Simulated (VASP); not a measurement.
Sc, 1 atom in the cell. It takes space group Im-3m (No. 229, cubic). The conventional cell has a = 3.677 Å, b = 3.677 Å, c = 3.677 Å, α = 90.00°, β = 90.00°, γ = 90.00°. Within 4.2 Å of Sc (site symmetry m-3m) lie 14 Sc at 3.18 to 3.68 Å. This isn't the form of Sc at room conditions, which is hcp.

| Item | Value |
| --- | --- |
| Program | VASP 6.6.1 |
| Task | single point |
| Functional | PBE |
| Potentials or basis | VASP PAW PBE potentials, release 64 (Sc_sv) |
| Cutoff | 520 eV |
| k mesh | 12 × 12 × 12 |
| Occupations | fermi-dirac, width 0.05 eV |
| Spin | collinear spin |
| Starting moments | [1.0] μB |
| Dipole correction | no |
| Further INCAR settings | ALGO = Normal; EDIFF = 1e-06; NBANDS = 16 |

Potentials or basis: VASP PAW PBE potentials, release 64 (Sc_sv).

Command:

```console
$ cat potpaw_PBE.64/Sc_sv/POTCAR > POTCAR
$ mpirun -np 1 vasp_std > vasp.out
```

Hardware: 1 thread of Intel Xeon 8259CL, on a shared host.

Estimate the wall time of this run.

It took 120 s on 1 thread of Intel Xeon 8259CL, with other jobs on the host, peak memory 0.17 GiB. Counts: scf iterations 18, k points 72.
